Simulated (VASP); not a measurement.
# Sn2ClO2 in VASP: single point with PBE+D3(BJ)

Aim: the single point of Sn2ClO2 with PBE+D3(BJ).

All numbers are computed with VASP 6.6.1; they aren't measurements. Logs are shortened: lines on timing, memory, paths and dates and some standing lists are left out, and cuts for length are marked.

**1. The cell of the first run**

The cell holds a slab with vacuum, 5 atoms: a = 3.820 Å, b = 3.820 Å, c = 17.863 Å, α = 90.00°, β = 90.00°, γ = 90.00°.

**2. Single point, PBE+D3(BJ), collinear spin**

INCAR reads:

```
SYSTEM = Sn2ClO2
ALGO = Normal ; DIPOL = 0.5 0.5 0.326
EDIFF = 1E-6 ; ENCUT = 520
GGA = PE ; GGA_COMPAT = .FALSE.
IDIPOL = 3 ; ISIF = 2
ISMEAR = 0 ; ISPIN = 2
IVDW = 12 ; LASPH = .TRUE.
LCHARG = .FALSE. ; LDIPOL = .TRUE.
LORBIT = 11 ; LREAL = .FALSE.
LWAVE = .FALSE. ; MAGMOM = 0 0 0 0 1
NBANDS = 36 ; NELM = 200
NELMDL = -8 ; PREC = Accurate
SIGMA = 0.05
```

KPOINTS reads:

```
k-points
0
G
  7 7 1
  0 0 0
```

POSCAR reads:

```
Sn2ClO2
1.0
    3.8201711355      0.0000000000      0.0000000000
    0.0000000000      3.8201711355      0.0000000000
    0.0000000000      0.0000000000     17.8630357197
Sn O Cl
2 2 1
Direct
    0.5000000000      0.0000000000      0.2239261043
    0.0000000000      0.5000000000      0.3562124501
    0.0000000000      0.0000000000      0.2900692772
    0.5000000000      0.5000000000      0.2900692772
    0.1250000000      0.8750000000      0.4679252377
```

Potentials or basis: VASP PAW PBE potentials, release 64 (Sn_d, O, Cl).

Started as:

```bash
$ cat potpaw_PBE.64/Sn_d/POTCAR potpaw_PBE.64/O/POTCAR potpaw_PBE.64/Cl/POTCAR > POTCAR
$ mpirun -np 1 vasp_std > vasp.out
```

OUTCAR:

```text
SYSTEM = Sn2ClO2
   EDIFF = 1E-6
   ENCUT = 520
   GGA = PE
   ISIF = 2
   ISMEAR = 0
   ISPIN = 2
   IVDW = 12
   LASPH = .TRUE.
   LORBIT = 11
   LREAL = .FALSE.
   NELM = 200
   NELMDL = -8
   PREC = Accurate
 IVDW          = 12

 ion  position               nearest neighbor table
   1  0.500  0.000  0.224-   3 2.25   4 2.25   4 2.25   3 2.25   2 3.59   2 3.59   2 3.59   2 3.59

   2  0.000  0.500  0.356-   3 2.25   4 2.25   3 2.25   4 2.25   5 2.50   5 3.15   1 3.59   1 3.59
                             1 3.59   1 3.59
   3  0.000  0.000  0.290-   1 2.25   1 2.25   2 2.25   2 2.25
   4  0.500  0.500  0.290-   1 2.25   1 2.25   2 2.25   2 2.25
   5  0.125  0.875  0.468-   2 2.50   2 3.15

  LATTYP: Found a simple tetragonal cell.
 ALAT       =     3.8201711355
 C/A-ratio  =     4.6759778780

  Lattice vectors:

 A1 = (   3.8201711355,   0.0000000000,   0.0000000000)
 A2 = (   0.0000000000,   3.8201711355,   0.0000000000)
 A3 = (   0.0000000000,   0.0000000000,  17.8630357197)

Analysis of symmetry for initial positions (statically):
=====================================================================
 Subroutine PRICEL returns:
 Original cell was already a primitive cell.

 Routine SETGRP: Setting up the symmetry group for a
 simple tetragonal supercell.

 Subroutine GETGRP returns: Found  1 space group operations
 (whereof  1 operations were pure point group operations)
 out of a pool of 16 trial point group operations.

The static configuration has the point symmetry C_1 .

Analysis of symmetry for dynamics (positions and initial velocities):
=====================================================================
 Subroutine PRICEL returns:
 Original cell was already a primitive cell.

 Routine SETGRP: Setting up the symmetry group for a
 simple tetragonal supercell.

 Subroutine GETGRP returns: Found  1 space group operations
 (whereof  1 operations were pure point group operations)
 out of a pool of 16 trial point group operations.

The dynamic configuration has the point symmetry C_1 .

Analysis of structural, dynamic, and magnetic symmetry:
=====================================================================
 Subroutine PRICEL returns:
 Original cell was already a primitive cell.

 Routine SETGRP: Setting up the symmetry group for a
 simple tetragonal supercell.

 Subroutine GETGRP returns: Found  1 space group operations
 (whereof  1 operations were pure point group operations)
 out of a pool of 16 trial point group operations.

The overall configuration has the point symmetry C_1 .

 Subroutine INISYM returns: Found  1 space group operations
 (whereof  1 operations are pure point group operations),
 and found     1 'primitive' translations

----------------------------------------------------------------------------------------

                                     Primitive cell

  volume of cell :     260.6879

  direct lattice vectors                    reciprocal lattice vectors
     3.820171135  0.000000000  0.000000000     0.261768378  0.000000000  0.000000000
     0.000000000  3.820171135  0.000000000     0.000000000  0.261768378  0.000000000
     0.000000000  0.000000000 17.863035720     0.000000000  0.000000000  0.055981526

  length of vectors
     3.820171135  3.820171135 17.863035720     0.261768378  0.261768378  0.055981526

  position of ions in fractional coordinates (direct lattice)
     0.500000000  0.000000000  0.223926104
     0.000000000  0.500000000  0.356212450
     0.000000000  0.000000000  0.290069277
     0.500000000  0.500000000  0.290069277
     0.125000000  0.875000000  0.467925238

  ion indices of the primitive-cell ions
   primitive index   ion index
                 1           1
                 2           2
                 3           3
                 4           4
                 5           5

----------------------------------------------------------------------------------------

 KPOINTS: k-points

Automatic generation of k-mesh.
 Grid dimensions read from file:
 generate k-points for:    7    7    1

 Generating k-lattice:

  Cartesian coordinates                     Fractional coordinates (reciprocal lattice)
     0.037395483  0.000000000  0.000000000     0.142857143  0.000000000  0.000000000
     0.000000000  0.037395483  0.000000000     0.000000000  0.142857143  0.000000000
     0.000000000  0.000000000  0.055981526     0.000000000  0.000000000  1.000000000

  Length of vectors
     0.037395483  0.037395483  0.055981526

  Shift w.r.t. Gamma in fractional coordinates (k-lattice)
     0.000000000  0.000000000  0.000000000

 Subroutine IBZKPT returns following result:
 ===========================================

 Found     25 irreducible k-points:

 Following reciprocal coordinates:
            Coordinates               Weight
  0.000000  0.000000  0.000000      1.000000
  0.142857  0.000000  0.000000      2.000000
  0.000000  0.142857  0.000000      2.000000
  0.285714  0.000000  0.000000      2.000000
  0.000000  0.285714  0.000000      2.000000
  0.428571  0.000000  0.000000      2.000000
[... 16 lines left out ...]
  0.285714  0.428571  0.000000      2.000000
  0.428571  0.428571  0.000000      2.000000
   k-points           NKPTS =     25   k-points in BZ     NKDIM =     25   number of bands    NBANDS=     36
   number of dos      NEDOS =    301   number of ions     NIONS =      5
   total plane-waves  NPLWV = 109760
   dimension x,y,z NGX =    28 NGY =   28 NGZ =  140
   dimension x,y,z NGXF=    56 NGYF=   56 NGZF=  280
   ions per type =               2   2   1
   NGX,Y,Z   is equivalent  to a cutoff of  12.19, 12.19, 13.03 a.u.
   NGXF,Y,Z  is equivalent  to a cutoff of  24.37, 24.37, 26.06 a.u.
 SYSTEM =  Sn2ClO2
   PREC   = accura    normal or accurate (medium, high low for compatibility)
   ISTART =      0    job   : 0-new  1-cont  2-samecut
   ICHARG =      2    charge: 1-file 2-atom 10-const
   ISPIN  =      2    spin polarized calculation?
   LNONCOLLINEAR =      F non collinear calculations
   LSORBIT =      F    spin-orbit coupling
   LASPH  =      T    aspherical Exc in radial PAW
   ENCUT  =  520.0 eV  38.22 Ry    6.18 a.u.   7.10  7.10 33.21*2*pi/ulx,y,z
   NELM   =    200;   NELMIN=  2; NELMDL= -8     # of ELM steps
   EDIFF  = 0.1E-05   stopping-criterion for ELM
   LREAL  =      F    real-space projection
   EDIFFG = 0.1E-04   stopping-criterion for IOM
   NSW    =      0    number of steps for IOM
   IBRION =     -1    ionic relax: 0-MD 1-quasi-New 2-CG
   NFREE  =      0    steps in history (QN), initial steepest desc. (CG)
   ISIF   =      2    stress and relaxation
   ISYM   =      2    0-nonsym 1-usesym 2-fastsym
   POTIM  = 0.5000    time-step for ionic-motion
   TEBEG  =    0.0;   TEEND  =   0.0 temperature during run
   PSTRESS=    0.0 pullay stress
   NELECT =      47.0000    total number of electrons
   NUPDOWN=      -1.0000    fix difference up-down
   EMIN   =  10.00;   EMAX   =-10.00  energy-range for DOS
   EFERMI =   0.00;   METHOD = LEGACY
   ISMEAR =     0;   SIGMA  =   0.05  broadening in eV -4-tet -1-fermi 0-gaus
   EFERMI_NEDOS =   21; number of points for ismear=-14 and -15
   IALGO  =     38    algorithm
   IMIX   =      4    mixing-type and parameters
     AMIX     =   0.40;   BMIX     =  1.00
     AMIX_MAG =   1.60;   BMIX_MAG =  1.00
  volume/ion in A,a.u.               =      52.14       351.84
  Fermi-wavevector in a.u.,A,eV,Ry     =   0.924841  1.747696 11.637487  0.855331
  Thomas-Fermi vector in A             =   2.050631
   LORBIT       =     11    0 simple, 1 ext, 2 COOP (PROOUT), +10 PAW based schemes
   GGA     = PE    functional components
   LHFCALC =     F    Hartree Fock is set to
   AEXX    =    0.0000 exact exchange contribution
   IVDW    =    12    specifies the selected vdW correction
   LEPSILON=     F    determine dielectric tensor
   LRPA    =     F    only Hartree local field effects (RPA)
 spin polarized calculation
 Gauss-broadening in eV      SIGMA  =   0.05
  energy-cutoff  :      520.00
  volume of cell :      260.69
 maximum number of plane-waves:      7046
   NGX = 15   NGY = 15   NGZ = 67

 number of electron      46.9999988 magnetization       0.8707216

 dipolmoment           0.000000      0.000000      0.180099 electrons x Angstroem

 Free energy of the ion-electron system (eV)
  ---------------------------------------------------
  ext. energy  EPLUGINS =         0.00000000
  ---------------------------------------------------
  free energy    TOTEN  =       -24.70140817 eV

  energy without entropy =      -24.69865671  energy(sigma->0) =      -24.70003244

 E-fermi :  -1.0424     XC(G=0):  -4.2455

 val. band max:       -1.0795726240   @ k =   0.4286   0.0000   0.0000
 cond. band min:      -1.0364886006   @ k =   0.4286   0.1429   0.0000
 fundamental gap:      0.0430840234
 Fermi energy:        -1.0424004859

 spin component 1

 k-point     1 :       0.0000    0.0000    0.0000
  band No.  band energies     occupation
      1     -23.2042      1.00000
      2     -22.8943      1.00000
      3     -22.8763      1.00000
      4     -22.8678      1.00000
      5     -22.8335      1.00000
      6     -22.8091      1.00000
[... 27 lines left out ...]
     34       6.3242      0.00000
     35       6.6980      0.00000

 k-point     2 :       0.1429    0.0000    0.0000
  band No.  band energies     occupation
      1     -23.1967      1.00000
      2     -22.9161      1.00000
      3     -22.8743      1.00000
      4     -22.8660      1.00000
      5     -22.8363      1.00000
      6     -22.7993      1.00000
[... 27 lines left out ...]
     34       6.5215      0.00000
     35       7.2752      0.00000
[... 796 lines left out ...]
     34       6.7585      0.00000
     35       7.0405      0.00000

 k-point    24 :       0.4286    0.4286    0.0000
  band No.  band energies     occupation
      1     -23.1730      1.00000
      2     -23.1421      1.00000
      3     -22.8826      1.00000
      4     -22.8565      1.00000
      5     -22.8120      1.00000
      6     -22.7159      1.00000
[... 27 lines left out ...]
     34       7.2522      0.00000
     35       7.4907      0.00000

 [... further k-points ...]

 spin component 2

 k-point     1 :       0.0000    0.0000    0.0000
  band No.  band energies     occupation
      1     -23.1321      1.00000
      2     -22.8030      1.00000
      3     -22.7989      1.00000
      4     -22.7826      1.00000
      5     -22.7620      1.00000
      6     -22.7376      1.00000
[... 27 lines left out ...]
     34       6.4435      0.00000
     35       6.7906      0.00000

 k-point     2 :       0.1429    0.0000    0.0000
  band No.  band energies     occupation
      1     -23.1245      1.00000
      2     -22.8188      1.00000
      3     -22.7984      1.00000
      4     -22.7764      1.00000
      5     -22.7599      1.00000
      6     -22.7401      1.00000
[... 27 lines left out ...]
     34       6.6207      0.00000
     35       7.3761      0.00000
[... 796 lines left out ...]
     34       6.8190      0.00000
     35       7.1654      0.00000

 k-point    24 :       0.4286    0.4286    0.0000
  band No.  band energies     occupation
      1     -23.0977      1.00000
      2     -23.0700      1.00000
      3     -22.7875      1.00000
      4     -22.7650      1.00000
      5     -22.7293      1.00000
      6     -22.6957      1.00000
[... 27 lines left out ...]
     34       7.3322      0.00000
     35       7.5636      0.00000

 [... further k-points ...]

 [bands above 35 left out]

------------------------ aborting loop because EDIFF is reached ----------------------------------------

 vacuum level on the upper side and lower side of the slab       (xc-potential included)         1.086        -1.085

 Edisp (eV)   -0.76984

 E8    (eV) :    -0.3330

  FORCE on cell =-STRESS in cart. coord.  units (eV):
  Direction    XX          YY          ZZ          XY          YZ          ZX
  --------------------------------------------------------------------------------------
  -------------------------------------------------------------------------------------
  Total       0.63960     0.90283    -0.10159     0.06490     0.98008     0.65761
  in kB       3.93098     5.54875    -0.62435     0.39884     6.02354     4.04166
  external pressure =        2.95 kB  Pullay stress =        0.00 kB

 VOLUME and BASIS-vectors are now :
 -----------------------------------------------------------------------------
  energy-cutoff  :      520.00
  volume of cell :      260.69
      direct lattice vectors                 reciprocal lattice vectors
     3.820171135  0.000000000  0.000000000     0.261768378  0.000000000  0.000000000
     0.000000000  3.820171135  0.000000000     0.000000000  0.261768378  0.000000000
     0.000000000  0.000000000 17.863035720     0.000000000  0.000000000  0.055981526

 POSITION                                       TOTAL-FORCE (eV/Angst)
 -----------------------------------------------------------------------------------
      1.91009      0.00000      4.00000        -0.016070     -0.021282      0.081531
      0.00000      1.91009      6.36304         0.089157     -0.056862      0.001785
      0.00000      0.00000      5.18152        -0.005540     -0.332868     -0.292614
      1.91009      1.91009      5.18152        -0.235400      0.089349      0.187567
      0.47752      3.34265      8.35857         0.167853      0.321663      0.021730
 -----------------------------------------------------------------------------------
    total drift:                               -0.000013      0.000007      0.001433

  FREE ENERGIE OF THE ION-ELECTRON SYSTEM (eV)
  ---------------------------------------------------
  free  energy   TOTEN  =       -25.4712507589 eV

  energy  without entropy=      -25.4684993047  energy(sigma->0) =      -25.46987503

 vacuum level on the upper side and lower side of the slab         5.087         2.852

 total charge

# of ion       s       p       d       tot
------------------------------------------
    1        1.277   0.765  10.055  12.096
    2        1.186   0.759  10.105  12.051
    3        1.580   3.420   0.000   5.001
    4        1.582   3.413   0.000   4.995
    5        1.614   3.459   0.000   5.073
--------------------------------------------------
tot          7.240  11.817  20.160  39.216

 magnetization (x)

# of ion       s       p       d       tot
------------------------------------------
    1        0.004   0.004   0.002   0.010
    2        0.235   0.036   0.007   0.278
    3        0.005   0.103   0.000   0.107
    4        0.006   0.094   0.000   0.100
    5        0.009   0.201   0.000   0.210
--------------------------------------------------
tot          0.258   0.438   0.009   0.705
```

It took 21 min on 1 thread of Intel Xeon 8259CL, shared host; peak memory 0.61 GiB.

What came out:

| Quantity | Value |
| --- | --- |
| Free energy | -25.4713 eV |
| Largest force | 0.443 eV/Å |
| Net moment | 0.87 μB per cell |
| Site moments | Sn +0.01, +0.28; O +0.11, +0.10; Cl +0.21 μB |
| Valence electrons inside the program's atomic spheres | Sn 12.10, 12.05; O 5.00; Cl 5.07 |
| Dispersion energy per atom | -0.154 eV |

Forces on the atoms (eV/Å):
```
Sn  -0.016 -0.021  0.082
Sn   0.089 -0.057  0.002
O   -0.006 -0.333 -0.293
O   -0.235  0.089  0.188
Cl   0.168  0.322  0.022
```

Caveat: spin-orbit coupling is left out, which moves the levels of the heavy elements.
